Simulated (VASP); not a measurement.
A run of VASP 6.6.1 is set up as follows.

The input INCAR:

```
ALGO = Normal ; EDIFF = 1E-7
ENCUT = 520 ; GGA = PE
ISIF = 2 ; ISMEAR = -1
KPAR = 4 ; LASPH = T
LCHARG = F ; LREAL = F
LWAVE = F ; NBANDS = 35
NELM = 100 ; PREC = Accurate
SIGMA = 0.06122561905347299
```

Contents of KPOINTS:

```
k-points
0
Gamma
  24 24 24
```

File POSCAR:

```
Li2O3
1.0
    4.4438503839      0.0000000000      0.0000000000
    0.0000000000      4.4438503839      0.0000000000
    0.0000000000      0.0000000000      4.4438503839
Li O
4 6
Direct
    0.2500000000      0.2500000000      0.2500000000
    0.7500000000      0.7500000000      0.2500000000
    0.7500000000      0.2500000000      0.7500000000
    0.2500000000      0.7500000000      0.7500000000
    0.5000000000      0.0000000000      0.0000000000
    0.0000000000      0.5000000000      0.0000000000
    0.0000000000      0.0000000000      0.5000000000
    0.5000000000      0.5000000000      0.0000000000
    0.5000000000      0.0000000000      0.5000000000
    0.0000000000      0.5000000000      0.5000000000
```

Potentials or basis: VASP PAW PBE potentials, release 64 (Li_sv, O).

The run is started by

```sh
$ cat potpaw_PBE.64/Li_sv/POTCAR potpaw_PBE.64/O/POTCAR > POTCAR
$ mpirun -np 4 vasp_std > vasp.out
```

Q: What does it give for the band gap on the k mesh?

A: Zero (bands 24 and 25 overlap by 2.48 eV).

Cost: the PBE single point behind this (10 atoms in its input) took 7.8 min (wall time) on 4 MPI ranks of virtual AMD Turin. The host was shared with other jobs.
